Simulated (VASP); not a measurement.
Runs of VASP 6.6.1 on CoSn. The structure is that of space group P6/mmm (No. 191), or close to it. The cells are those of the table. 

```csv
cell,k mesh,smearing,gap on the mesh (eV),pressure (GPa)
"a = 4.979, b = 4.979, c = 4.383 Å, angles 90.0, 90.0, 120.0°, 6 atoms",12 × 12 × 8,gaussian 0.1 eV,none,(a)
"a = 5.085, b = 5.085, c = 4.322 Å, angles 90.0, 90.0, 120.0°, 6 atoms",12 × 12 × 8,gaussian 0.1 eV,none,9.4
"a = 5.297, b = 5.297, c = 4.230 Å, angles 90.0, 90.0, 120.0°, 6 atoms",6 × 6 × 8,gaussian 0.15 eV,none,-0.1
"a = 4.979, b = 4.979, c = 4.377 Å, angles 90.0, 90.0, 120.0°, 6 atoms",12 × 12 × 8,gaussian 0.1 eV,none,15.8
```

Alike in all rows: task single point; level PBE; potentials or basis VASP PAW PBE potentials, release 64 (Co, Sn_d); no spin polarisation; cutoff (eV) 520.

Q: Fill in the values left out.

A: (a) 15.6.

Caveats: spin-orbit coupling is left out, which moves the levels of the heavy elements; the run has no spin polarisation; the stress differs along the axes, from -1 to 24 GPa (at least some runs); the stress differs along the axes, from -0 to 14 GPa (at least some runs); the stress differs along the axes, from -0 to 24 GPa (at least some runs).

A k mesh can miss the band edges, and the runs leave out spin-orbit coupling on Sn.

A gap of «none» marks levels without a gap at the run's occupations.

Time and hardware: 4 timed runs behind this (PBE single point; inputs of 6 atoms) needed 86 s to 8 min of wall time each, on one MPI rank of AMD EPYC 9R45 (Zen 5) or Intel Xeon Platinum 8488C (Sapphire Rapids). Launch command: `mpirun -np 1 vasp_std > vasp.out`. The hosts were shared with other jobs, which can slow a run.
